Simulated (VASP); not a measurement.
A run of VASP 6.6.1 is set up as follows.

Contents of INCAR:

```
PREC = Accurate ; ENCUT = 500
EDIFF = 1E-6 ; ISMEAR = 1
SIGMA = 0.0321 ; LREAL = False
LASPH = True ; NELM = 120
ALGO = Normal ; ISIF = 2
LWAVE = False ; LCHARG = True
GGA = PE ; LELF = True
LVHAR = True ; NBANDS = 42
GGA_COMPAT = False
```

The input KPOINTS:

```
regular mesh
0
Gamma
  5 5 5
```

POSCAR

```
HgGe2Ru2
1.0
    0.0000000000      4.2943800000      0.0000000000
    4.2943800000      0.0000000000      0.0000000000
    2.1471900000      2.1471900000     -4.9876320000
Ge Ru Hg
2 2 1
Direct
    0.3750000000      0.3750000000      0.2500000000
    0.6250000000      0.6250000000      0.7500000000
    0.7500000000      0.2500000000      0.5000000000
    0.2500000000      0.7500000000      0.5000000000
    0.0000000000      0.0000000000      0.0000000000
```

Potentials or basis: VASP PAW PBE potentials, release 64 (Ge_d, Ru_pv, Hg).

Launch:

```bash
$ cat potpaw_PBE.64/Ge_d/POTCAR potpaw_PBE.64/Ru_pv/POTCAR potpaw_PBE.64/Hg/POTCAR > POTCAR
$ mpirun -np 1 vasp_std > vasp.out
```

(1) Predict the largest force.

(2) Estimate the pressure.

Results:

(1) 0.366 eV/Å.

(2) -5.0 GPa.

Caveat: the cell stands under tension.

Time and hardware: the PBE single point behind this (5 atoms in its input) took 52 s of wall time on one MPI rank of AMD EPYC 7R13 (Zen 3). The host was shared with other jobs.
